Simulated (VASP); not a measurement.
Input of a VASP 6.6.1 run:

The input INCAR:

```
SYSTEM = Re3Te
ALGO = Normal
EDIFF = 1E-7
ENCUT = 520
GGA = PE
ISIF = 2
ISMEAR = 0
LASPH = .True.
LCHARG = .False.
LREAL = .False.
LWAVE = .False.
NBANDS = 22
NELM = 60
PREC = Accurate
SIGMA = 0.1
```

KPOINTS

```
k-points
0
Gamma
  4 4 4
  0 0 0
```

Contents of POSCAR:

```
Re3Te
1.0
    4.2309538700      0.0000000000      0.0000000000
    0.0000000000      4.2309538700      0.0000000000
    0.0000000000      0.0000000000      4.2309538700
Re Te
3 1
Direct
    0.5000000000      0.5000000000      0.0000000000
    0.5000000000      0.0000000000      0.5000000000
    0.0000000000      0.5000000000      0.5000000000
    0.0000000000      0.0000000000      0.0000000000
```

Potentials or basis: VASP PAW PBE potentials, release 64 (Re, Te).

The run is started by

```bash
$ cat potpaw_PBE.64/Re/POTCAR potpaw_PBE.64/Te/POTCAR > POTCAR
$ mpirun -np 1 vasp_std > vasp.out
```

Q: Estimate the pressure.

A: -25.2 GPa.

Q: What does it give for the band gap on the k mesh?

A: Zero (an odd number of electrons rules out a gap without spin polarisation).

Caveat: the k points lie up to 0.37 Å⁻¹ apart, too coarse for converged energies and pressures of a metal; spin-orbit coupling is left out, which moves the levels of the heavy elements.

Timing: the PBE single point behind this (4 atoms in its input) took 12 s of wall time on one MPI rank of Intel Xeon 6975P-C (Granite Rapids). The host was shared with other jobs, which can slow a run.
